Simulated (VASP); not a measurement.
# SnTe (Fm-3m) in VASP: single point with LDA

Aim: the single point of SnTe with LDA.

All numbers are computed with VASP 6.6.1; they aren't measurements. Logs are shortened: lines on timing, memory, paths and dates and some standing lists are left out, and cuts for length are marked.

## (1) The cell of the first run

It takes space group Fm-3m (No. 225, cubic). The conventional cell has a = 6.236 Å, b = 6.236 Å, c = 6.236 Å, α = 90.00°, β = 90.00°, γ = 90.00°. Sn (site symmetry m-3m) has 6 Te at 3.12 Å within 4.1 Å. Within 4.1 Å of Te (site symmetry m-3m) lie 6 Sn at 3.12 Å.

## (2) Single point, LDA

File INCAR:

```
PREC = Accurate
ENCUT = 500
EDIFF = 1E-6
ISMEAR = 0
SIGMA = 0.01
LREAL = F
LASPH = T
NELM = 120
ALGO = Normal
ISIF = 2
LWAVE = F
LCHARG = F
GGA = CA
NBANDS = 17
GGA_COMPAT = F
```

File KPOINTS:

```
regular mesh
0
Gamma
  10 10 10
```

File POSCAR:

```
SnTe
1.0
    0.0000000000      3.1177614834      3.1177614834
    3.1177614834      0.0000000000      3.1177614834
    3.1177614834      3.1177614834      0.0000000000
Sn Te
1 1
Direct
    0.0000000000      0.0000000000      0.0000000000
    0.5000000000      0.5000000000      0.5000000000
```

Potentials or basis: VASP PAW LDA potentials, release 64 (Sn_d, Te).

On the command line:

```sh
> cat potpaw_LDA.64/Sn_d/POTCAR potpaw_LDA.64/Te/POTCAR > POTCAR
> mpirun -np 1 vasp_std > vasp.out
```

OUTCAR:

```text
PREC = Accurate
   ENCUT = 500
   EDIFF = 1E-6
   ISMEAR = 0
   LREAL = F
   LASPH = T
   NELM = 120
   ISIF = 2
   GGA = CA

 ion  position               nearest neighbor table
   1  0.000  0.000  0.000-   2 3.12   2 3.12   2 3.12   2 3.12   2 3.12   2 3.12
   2  0.500  0.500  0.500-   1 3.12   1 3.12   1 3.12   1 3.12   1 3.12   1 3.12

  LATTYP: Found a face centered cubic cell.
 ALAT       =     6.2355229668

  Lattice vectors:

 A1 = (   0.0000000000,   3.1177614834,   3.1177614834)
 A2 = (   3.1177614834,   0.0000000000,   3.1177614834)
 A3 = (   3.1177614834,   3.1177614834,   0.0000000000)

Analysis of symmetry for initial positions (statically):
=====================================================================
 Subroutine PRICEL returns:
 Original cell was already a primitive cell.

 Routine SETGRP: Setting up the symmetry group for a
 face centered cubic supercell.

 Subroutine GETGRP returns: Found 48 space group operations
 (whereof 48 operations were pure point group operations)
 out of a pool of 48 trial point group operations.

The static configuration has the point symmetry O_h .

Analysis of symmetry for dynamics (positions and initial velocities):
=====================================================================
 Subroutine PRICEL returns:
 Original cell was already a primitive cell.

 Routine SETGRP: Setting up the symmetry group for a
 face centered cubic supercell.

 Subroutine GETGRP returns: Found 48 space group operations
 (whereof 48 operations were pure point group operations)
 out of a pool of 48 trial point group operations.

The dynamic configuration has the point symmetry O_h .

 Subroutine INISYM returns: Found 48 space group operations
 (whereof 48 operations are pure point group operations),
 and found     1 'primitive' translations

----------------------------------------------------------------------------------------

                                     Primitive cell

  volume of cell :      60.6120

  direct lattice vectors                    reciprocal lattice vectors
     0.000000000  3.117761483  3.117761483    -0.160371473  0.160371473  0.160371473
     3.117761483  0.000000000  3.117761483     0.160371473 -0.160371473  0.160371473
     3.117761483  3.117761483  0.000000000     0.160371473  0.160371473 -0.160371473

  length of vectors
     4.409180574  4.409180574  4.409180574     0.277771538  0.277771538  0.277771538

  position of ions in fractional coordinates (direct lattice)
     0.000000000  0.000000000  0.000000000
     0.500000000  0.500000000  0.500000000

  ion indices of the primitive-cell ions
   primitive index   ion index
                 1           1
                 2           2

----------------------------------------------------------------------------------------

 KPOINTS: regular mesh

Automatic generation of k-mesh.
 Grid dimensions read from file:
 generate k-points for:   10   10   10

 Generating k-lattice:

  Cartesian coordinates                     Fractional coordinates (reciprocal lattice)
    -0.016037147  0.016037147  0.016037147     0.100000000  0.000000000  0.000000000
     0.016037147 -0.016037147  0.016037147     0.000000000  0.100000000  0.000000000
     0.016037147  0.016037147 -0.016037147     0.000000000  0.000000000  0.100000000

  Length of vectors
     0.027777154  0.027777154  0.027777154

  Shift w.r.t. Gamma in fractional coordinates (k-lattice)
     0.000000000  0.000000000  0.000000000

 Subroutine IBZKPT returns following result:
 ===========================================

 Found     47 irreducible k-points:

 Following reciprocal coordinates:
            Coordinates               Weight
  0.000000  0.000000  0.000000      1.000000
  0.100000  0.000000  0.000000      8.000000
  0.200000  0.000000  0.000000      8.000000
  0.300000  0.000000  0.000000      8.000000
  0.400000  0.000000  0.000000      8.000000
  0.500000  0.000000  0.000000      4.000000
[... 16 lines left out ...]
  0.300000  0.300000  0.000000      6.000000
  0.400000  0.300000  0.000000     24.000000
 [... further k-points ...]
   k-points           NKPTS =     47   k-points in BZ     NKDIM =     47   number of bands    NBANDS=     17
   number of dos      NEDOS =    301   number of ions     NIONS =      2
   total plane-waves  NPLWV =  32768
   dimension x,y,z NGX =    32 NGY =   32 NGZ =   32
   dimension x,y,z NGXF=    64 NGYF=   64 NGZF=   64
   ions per type =               1   1
   NGX,Y,Z   is equivalent  to a cutoff of  12.07, 12.07, 12.07 a.u.
   NGXF,Y,Z  is equivalent  to a cutoff of  24.13, 24.13, 24.13 a.u.
 SYSTEM =  unknown system
   PREC   = accura    normal or accurate (medium, high low for compatibility)
   ISTART =      0    job   : 0-new  1-cont  2-samecut
   ICHARG =      2    charge: 1-file 2-atom 10-const
   ISPIN  =      1    spin polarized calculation?
   LNONCOLLINEAR =      F non collinear calculations
   LSORBIT =      F    spin-orbit coupling
   LASPH  =      T    aspherical Exc in radial PAW
   ENCUT  =  500.0 eV  36.75 Ry    6.06 a.u.   8.04  8.04  8.04*2*pi/ulx,y,z
   NELM   =    120;   NELMIN=  2; NELMDL= -5     # of ELM steps
   EDIFF  = 0.1E-05   stopping-criterion for ELM
   LREAL  =      F    real-space projection
   EDIFFG = 0.1E-04   stopping-criterion for IOM
   NSW    =      0    number of steps for IOM
   IBRION =     -1    ionic relax: 0-MD 1-quasi-New 2-CG
   NFREE  =      0    steps in history (QN), initial steepest desc. (CG)
   ISIF   =      2    stress and relaxation
   ISYM   =      2    0-nonsym 1-usesym 2-fastsym
   POTIM  = 0.5000    time-step for ionic-motion
   TEBEG  =    0.0;   TEEND  =   0.0 temperature during run
   PSTRESS=    0.0 pullay stress
   NELECT =      20.0000    total number of electrons
   NUPDOWN=      -1.0000    fix difference up-down
   EMIN   =  10.00;   EMAX   =-10.00  energy-range for DOS
   EFERMI =   0.00;   METHOD = LEGACY
   ISMEAR =     0;   SIGMA  =   0.01  broadening in eV -4-tet -1-fermi 0-gaus
   EFERMI_NEDOS =   21; number of points for ismear=-14 and -15
   IALGO  =     38    algorithm
   IMIX   =      4    mixing-type and parameters
     AMIX     =   0.40;   BMIX     =  1.00
     AMIX_MAG =   1.60;   BMIX_MAG =  1.00
  volume/ion in A,a.u.               =      30.31       204.52
  Fermi-wavevector in a.u.,A,eV,Ry     =   1.131267  2.137785 17.412273  1.279766
  Thomas-Fermi vector in A             =   2.267966
   LORBIT       =      0    0 simple, 1 ext, 2 COOP (PROOUT), +10 PAW based schemes
   GGA     = CA    functional components
   LHFCALC =     F    Hartree Fock is set to
   AEXX    =    0.0000 exact exchange contribution
   IVDW    =     0    specifies the selected vdW correction
   LEPSILON=     F    determine dielectric tensor
   LRPA    =     F    only Hartree local field effects (RPA)
 non-spin polarized calculation
 Gauss-broadening in eV      SIGMA  =   0.01
  energy-cutoff  :      500.00
  volume of cell :       60.61
 maximum number of plane-waves:      1572
   NGX = 17   NGY = 17   NGZ = 17

 number of electron      20.0000007 magnetization

 Free energy of the ion-electron system (eV)
  ---------------------------------------------------
  ext. energy  EPLUGINS =         0.00000000
  ---------------------------------------------------
  free energy    TOTEN  =        -8.83240053 eV

  energy without entropy =       -8.83240053  energy(sigma->0) =       -8.83240053

 E-fermi :   7.1947     XC(G=0):  -9.8783

 val. band max:        7.0724947500   @ k =   0.5000   0.0000   0.0000
 cond. band min:       7.2835529590   @ k =   0.5000   0.0000   0.0000
 fundamental gap:      0.2110582089
 Fermi energy:         7.1947477654

 k-point     1 :       0.0000    0.0000    0.0000
  band No.  band energies     occupation
      1     -14.6656      2.00000
      2     -14.6656      2.00000
      3     -14.6545      2.00000
      4     -14.6545      2.00000
      5     -14.6545      2.00000
      6      -5.9146      2.00000
[... 9 lines left out ...]
     16      11.8636      0.00000
     17      13.8217      0.00000

 k-point     2 :       0.1000    0.0000    0.0000
  band No.  band energies     occupation
      1     -14.6661      2.00000
      2     -14.6661      2.00000
      3     -14.6544      2.00000
      4     -14.6539      2.00000
      5     -14.6539      2.00000
      6      -5.8259      2.00000
[... 9 lines left out ...]
     16      12.0776      0.00000
     17      14.6019      0.00000

 k-point     3 :       0.2000    0.0000    0.0000
  band No.  band energies     occupation
      1     -14.6675      2.00000
      2     -14.6675      2.00000
      3     -14.6539      2.00000
      4     -14.6521      2.00000
      5     -14.6521      2.00000
      6      -5.5689      2.00000
[... 9 lines left out ...]
     16      12.6706      0.00000
     17      16.1839      0.00000

 k-point     4 :       0.3000    0.0000    0.0000
  band No.  band energies     occupation
      1     -14.6695      2.00000
      2     -14.6695      2.00000
      3     -14.6534      2.00000
      4     -14.6496      2.00000
      5     -14.6496      2.00000
      6      -5.1795      2.00000
[... 9 lines left out ...]
     16      13.6028      0.00000
     17      17.9745      0.00000
[... 343 lines left out ...]
      1     -14.6704      2.00000
      2     -14.6693      2.00000
      3     -14.6528      2.00000
      4     -14.6500      2.00000
      5     -14.6487      2.00000
      6      -5.0527      2.00000
[... 9 lines left out ...]
     16      15.3124      0.00000
     17      15.7090      0.00000

 k-point    23 :       0.3000    0.3000    0.0000
  band No.  band energies     occupation
      1     -14.6789      2.00000
      2     -14.6620      2.00000
      3     -14.6576      2.00000
      4     -14.6464      2.00000
      5     -14.6464      2.00000
      6      -4.9545      2.00000
[... 9 lines left out ...]
     16      15.7483      0.00000
     17      15.7484      0.00000

 k-point    24 :       0.4000    0.3000    0.0000
  band No.  band energies     occupation
      1     -14.6813      2.00000
      2     -14.6621      2.00000
      3     -14.6575      2.00000
      4     -14.6450      2.00000
      5     -14.6446      2.00000
      6      -4.6509      2.00000
[... 9 lines left out ...]
     16      16.4464      0.00000
     17      16.8440      0.00000

 [... further k-points ...]

------------------------ aborting loop because EDIFF is reached ----------------------------------------

  FORCE on cell =-STRESS in cart. coord.  units (eV):
  Direction    XX          YY          ZZ          XY          YZ          ZX
  --------------------------------------------------------------------------------------
  -------------------------------------------------------------------------------------
  Total        0.0145087      0.0145087      0.0145087      0.0000000      0.0000000     -0.0000000
  in kB        0.3835144      0.3835144      0.3835144      0.0000000      0.0000000     -0.0000000
  external PRESSURE =       0.3835144 kB  Pullay stress =       0.0000000 kB

 VOLUME and BASIS-vectors are now :
 -----------------------------------------------------------------------------
  energy-cutoff  :      500.00
  volume of cell :       60.61
      direct lattice vectors                 reciprocal lattice vectors
     0.000000000  3.117761483  3.117761483    -0.160371473  0.160371473  0.160371473
     3.117761483  0.000000000  3.117761483     0.160371473 -0.160371473  0.160371473
     3.117761483  3.117761483  0.000000000     0.160371473  0.160371473 -0.160371473

 POSITION                                       TOTAL-FORCE (eV/Angst)
 -----------------------------------------------------------------------------------
      0.00000      0.00000      0.00000         0.000000      0.000000     -0.000000
      3.11776      3.11776      3.11776        -0.000000     -0.000000      0.000000
 -----------------------------------------------------------------------------------
    total drift:                                0.000000     -0.000000     -0.000000

  FREE ENERGIE OF THE ION-ELECTRON SYSTEM (eV)
  ---------------------------------------------------
  free  energy   TOTEN  =        -8.8324005260 eV

  energy  without entropy=       -8.8324005260  energy(sigma->0) =       -8.83240053
```

Run time: 19 s. Hardware: 1 thread of Intel Xeon 8481C, shared host; peak memory 0.18 GiB.

What came out:

```
Free energy            : -8.8324 eV
Pressure               : 0.0 GPa
Band gap on the k mesh : 0.21 eV
```

Caveat: semilocal functionals underestimate gaps, and a narrow one can read as zero; spin-orbit coupling is left out, which moves the levels of the heavy elements.
